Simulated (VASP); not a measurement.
# BeH2 (Pmma) in VASP: a series of runs, part 2 of 2

VASP 6.6.1. The steps go on from the part before.

## (3) Single point, PBE

This run uses another cell than the first one, of 11.12 Å³/atom.

File INCAR:

```
PREC = Accurate ; ENCUT = 520
EDIFF = 1E-6 ; ISMEAR = 0
SIGMA = 0.1 ; LREAL = Auto
LASPH = T ; NELM = 60
ALGO = Normal ; ISIF = 2
LWAVE = F ; LCHARG = F
GGA = PE ; NBANDS = 27
```

File KPOINTS:

```
regular mesh
0
Gamma
  4 4 4
```

File POSCAR:

```
BeH2
1.0
    4.5095217542      0.0000000000      0.0000000000
    0.0000000000      6.3331641323      0.0000000000
    0.0000000000      0.0000000000      7.0108458513
Be H
6 12
Direct
    0.7500000000      0.2855334135      0.1002741110
    0.2500000000      0.7144665865      0.8997258890
    0.2500000000      0.2855334135      0.8997258890
    0.7500000000      0.7144665865      0.1002741110
    0.2500000000      0.0000000000      0.6195990099
    0.7500000000      0.0000000000      0.3804009901
    0.0000000000      0.2074423188      0.0000000000
    0.5000000000      0.2074423188      0.0000000000
    0.7500000000      0.5000000000      0.1555501928
    0.7500000000      0.1982314202      0.2865920448
    0.2500000000      0.5000000000      0.8444498072
    0.5000000000      0.7925576812      0.0000000000
    0.0000000000      0.7925576812      0.0000000000
    0.2500000000      0.8017685798      0.7134079552
    0.2500000000      0.1982314202      0.7134079552
    0.7500000000      0.8017685798      0.2865920448
    0.5000000000      0.0000000000      0.5000000000
    0.0000000000      0.0000000000      0.5000000000
```

Potentials or basis: VASP PAW PBE potentials, release 64 (Be, H).

On the command line:

```bash
$ cat potpaw_PBE.64/Be/POTCAR potpaw_PBE.64/H/POTCAR > POTCAR
$ mpirun -np 1 vasp_std > vasp.out
```

OUTCAR:

```text
PREC = Accurate
   ENCUT = 520
   EDIFF = 1E-6
   ISMEAR = 0
   LREAL = Auto
   LASPH = T
   NELM = 60
   ISIF = 2
   GGA = PE

 ion  position               nearest neighbor table
   1  0.750  0.286  0.100-   9 1.41   8 1.42   7 1.42  10 1.42
   2  0.250  0.714  0.900-  11 1.41  12 1.42  13 1.42  14 1.42
   3  0.250  0.286  0.900-  11 1.41   8 1.42   7 1.42  15 1.42
   4  0.750  0.714  0.100-   9 1.41  12 1.42  13 1.42  16 1.42
   5  0.250  0.000  0.620-  17 1.41  18 1.41  14 1.42  15 1.42
   6  0.750  0.000  0.380-  17 1.41  18 1.41  10 1.42  16 1.42
   7  0.000  0.207  0.000-   1 1.42   3 1.42
   8  0.500  0.207  0.000-   1 1.42   3 1.42
   9  0.750  0.500  0.156-   1 1.41   4 1.41
  10  0.750  0.198  0.287-   6 1.42   1 1.42
  11  0.250  0.500  0.844-   2 1.41   3 1.41
  12  0.500  0.793  0.000-   2 1.42   4 1.42
  13  0.000  0.793  0.000-   2 1.42   4 1.42
  14  0.250  0.802  0.713-   5 1.42   2 1.42
  15  0.250  0.198  0.713-   5 1.42   3 1.42
  16  0.750  0.802  0.287-   6 1.42   4 1.42
  17  0.500  0.000  0.500-   5 1.41   6 1.41
  18  0.000  0.000  0.500-   5 1.41   6 1.41

  LATTYP: Found a simple orthorhombic cell.
 ALAT       =     4.5095217542
 B/A-ratio  =     1.4043981773
 C/A-ratio  =     1.5546761350

  Lattice vectors:

 A1 = (   4.5095217542,   0.0000000000,   0.0000000000)
 A2 = (   0.0000000000,   6.3331641323,   0.0000000000)
 A3 = (   0.0000000000,   0.0000000000,   7.0108458513)

Analysis of symmetry for initial positions (statically):
=====================================================================
 Subroutine PRICEL returns:
 Original cell was already a primitive cell.

 Routine SETGRP: Setting up the symmetry group for a
 simple orthorhombic supercell.

 Subroutine GETGRP returns: Found  8 space group operations
 (whereof  4 operations were pure point group operations)
[... 173 lines left out ...]
  Thomas-Fermi vector in A             =   1.915753
   LORBIT       =      0    0 simple, 1 ext, 2 COOP (PROOUT), +10 PAW based schemes
   GGA     = PE    functional components
   LHFCALC =     F    Hartree Fock is set to
   AEXX    =    0.0000 exact exchange contribution
   IVDW    =     0    specifies the selected vdW correction
   LEPSILON=     F    determine dielectric tensor
   LRPA    =     F    only Hartree local field effects (RPA)
 non-spin polarized calculation
 Gauss-broadening in eV      SIGMA  =   0.10
  energy-cutoff  :      520.00
  volume of cell :      200.23
 maximum number of plane-waves:      5424
 NGX is ok and might be reduce to    36
   NGX = 17   NGY = 23   NGZ = 27

 number of electron      24.0000003 magnetization

 Free energy of the ion-electron system (eV)
  ---------------------------------------------------
  ext. energy  EPLUGINS =         0.00000000
  ---------------------------------------------------
  free energy    TOTEN  =       -63.55022489 eV

  energy without entropy =      -63.55022489  energy(sigma->0) =      -63.55022489

 E-fermi :  -3.4682     XC(G=0):  -6.4705

 val. band max:       -3.9316338611   @ k =   0.0000   0.5000   0.0000
 cond. band min:       1.8779394501   @ k =   0.0000   0.0000   0.5000
 fundamental gap:      5.8095733112
 Fermi energy:        -3.4681543677

 k-point     1 :       0.0000    0.0000    0.0000
  band No.  band energies     occupation
      1      -9.3824      2.00000
      2      -7.5946      2.00000
      3      -7.3712      2.00000
      4      -7.1956      2.00000
      5      -5.7342      2.00000
      6      -5.3139      2.00000
[... 637 lines left out ...]
     23       6.3096      0.00000
     24       6.3096      0.00000

 [... further k-points ...]

 [bands above 24 left out]

------------------------ aborting loop because EDIFF is reached ----------------------------------------

  FORCE on cell =-STRESS in cart. coord.  units (eV):
  Direction    XX          YY          ZZ          XY          YZ          ZX
  --------------------------------------------------------------------------------------
  -------------------------------------------------------------------------------------
  Total        0.0375738      0.0298639     -0.0174718      0.0000000      0.0000000      0.0000000
  in kB        0.3006585      0.2389655     -0.1398063      0.0000000      0.0000000      0.0000000
  external PRESSURE =       0.1332726 kB  Pullay stress =       0.0000000 kB

 VOLUME and BASIS-vectors are now :
 -----------------------------------------------------------------------------
  energy-cutoff  :      520.00
  volume of cell :      200.23
      direct lattice vectors                 reciprocal lattice vectors
     4.509521754  0.000000000  0.000000000     0.221753005  0.000000000  0.000000000
     0.000000000  6.333164132  0.000000000     0.000000000  0.157898955  0.000000000
     0.000000000  0.000000000  7.010845851     0.000000000  0.000000000  0.142636141

 POSITION                                       TOTAL-FORCE (eV/Angst)
 -----------------------------------------------------------------------------------
      3.38214      1.80833      0.70301         0.000000      0.003711     -0.008324
      1.12738      4.52483      6.30784         0.000000     -0.003711      0.008324
      1.12738      1.80833      6.30784         0.000000      0.003711      0.008324
      3.38214      4.52483      0.70301        -0.000000     -0.003711     -0.008324
      1.12738      0.00000      4.34391         0.000000     -0.000000     -0.002157
      3.38214      0.00000      2.66693         0.000000     -0.000000      0.002157
[... 10 lines left out ...]
      2.25476      0.00000      3.50542         0.000000     -0.000000      0.000000
      0.00000      0.00000      3.50542         0.000000     -0.000000      0.000000
 -----------------------------------------------------------------------------------
    total drift:                                0.000000     -0.000000     -0.000000

  FREE ENERGIE OF THE ION-ELECTRON SYSTEM (eV)
  ---------------------------------------------------
  free  energy   TOTEN  =       -63.5502248940 eV

  energy  without entropy=      -63.5502248940  energy(sigma->0) =      -63.55022489
```

OSZICAR:

```text
N       E                     dE             d eps       ncg     rms          rms(c)
DAV:   1     0.197196447353E+02    0.19720E+02   -0.84135E+03  1458   0.684E+02
DAV:   2    -0.630516510004E+02   -0.82771E+02   -0.80073E+02  1749   0.129E+02
DAV:   3    -0.680961296352E+02   -0.50445E+01   -0.50210E+01  1988   0.309E+01
DAV:   4    -0.681428154165E+02   -0.46686E-01   -0.46663E-01  1865   0.310E+00
DAV:   5    -0.681434015390E+02   -0.58612E-03   -0.58609E-03  2010   0.329E-01    0.120E+01
DAV:   6    -0.650276177224E+02    0.31158E+01   -0.11162E+00  1683   0.397E+00    0.661E+00
DAV:   7    -0.634960989570E+02    0.15315E+01   -0.24216E+00  1782   0.613E+00    0.975E-01
DAV:   8    -0.635512158249E+02   -0.55117E-01   -0.14203E-01  1622   0.137E+00    0.411E-01
DAV:   9    -0.635476772836E+02    0.35385E-02   -0.98907E-03  1957   0.400E-01    0.122E-01
DAV:  10    -0.635502786041E+02   -0.26013E-02   -0.17306E-03  1524   0.201E-01    0.210E-02
DAV:  11    -0.635502502259E+02    0.28378E-04   -0.11149E-04  1574   0.620E-02    0.196E-02
DAV:  12    -0.635502239377E+02    0.26288E-04   -0.58964E-05  1572   0.441E-02    0.488E-03
DAV:  13    -0.635502248940E+02   -0.95624E-06   -0.90899E-06  1858   0.136E-02
   1 F= -.63550225E+02 E0= -.63550225E+02  d E =-.508484E-12
```

stdout:

```text
POSCAR found type information on POSCAR BeH
 POSCAR found :  2 types and      18 ions
 scaLAPACK will be used
 LDA part: xc-table for (Slater+PW92), standard interpolation
 POSCAR, INCAR and KPOINTS ok, starting setup
 FFT: planning ... GRIDC
 FFT: planning ... GRID_SOFT
 FFT: planning ... GRID
 WAVECAR not read
 entering main loop
```

Wall time 5.3 min (1 thread of Oxide Virtual Turin-like, shared host); peak memory 0.29 GiB.

Results:

* Free energy: -63.5502 eV
* Pressure: 0.0 GPa
* Largest force: 0.009 eV/Å
* Band gap on the k mesh: 5.81 eV (least direct gap 5.89 eV)

Forces in eV/Å, atoms in the order of the input:
```
Be   0.000  0.004 -0.008
Be   0.000 -0.004  0.008
Be   0.000  0.004  0.008
Be   0.000 -0.004 -0.008
Be   0.000  0.000 -0.002
Be   0.000  0.000  0.002
H    0.000 -0.006  0.000
H    0.000 -0.006  0.000
H    0.000  0.000 -0.001
H    0.000 -0.001  0.004
H    0.000  0.000  0.001
H    0.000  0.006  0.000
H    0.000  0.006  0.000
H    0.000  0.001 -0.004
H    0.000 -0.001 -0.004
H    0.000  0.001  0.004
H    0.000  0.000  0.000
H    0.000  0.000  0.000
```

Levels at points of the mesh, in eV from the valence-band top:
```
           k point  band 8  band 9  band 10  band 11  band 12  band 13  band 14  band 15  band 16  band 17
(0.00, 0.00, 0.00)   -0.86   -0.79    -0.19    -0.16    -0.11     6.03     6.95     7.20     7.53     8.08
(0.50, 0.00, 0.00)   -1.37   -0.69    -0.69    -0.57    -0.57     6.56     6.56     7.40     7.40     7.67
(0.00, 0.50, 0.00)   -0.73   -0.55    -0.06    -0.02     0.00     6.02     6.74     6.82     7.03     7.30
(0.50, 0.50, 0.00)   -1.09   -0.61    -0.61    -0.41    -0.41     6.36     6.36     7.01     7.01     8.03
(0.00, 0.00, 0.50)   -0.95   -0.45    -0.21    -0.16    -0.08     5.81     7.19     7.34     7.77     8.13
(0.50, 0.00, 0.50)   -1.31   -0.73    -0.73    -0.42    -0.42     6.17     6.17     8.10     8.10     8.54
(0.00, 0.50, 0.50)   -0.63   -0.61    -0.55    -0.24    -0.20     6.01     6.62     6.73     7.34     7.73
(0.50, 0.50, 0.50)   -1.13   -0.40    -0.40    -0.31    -0.31     7.04     7.04     7.04     7.04     7.10
```
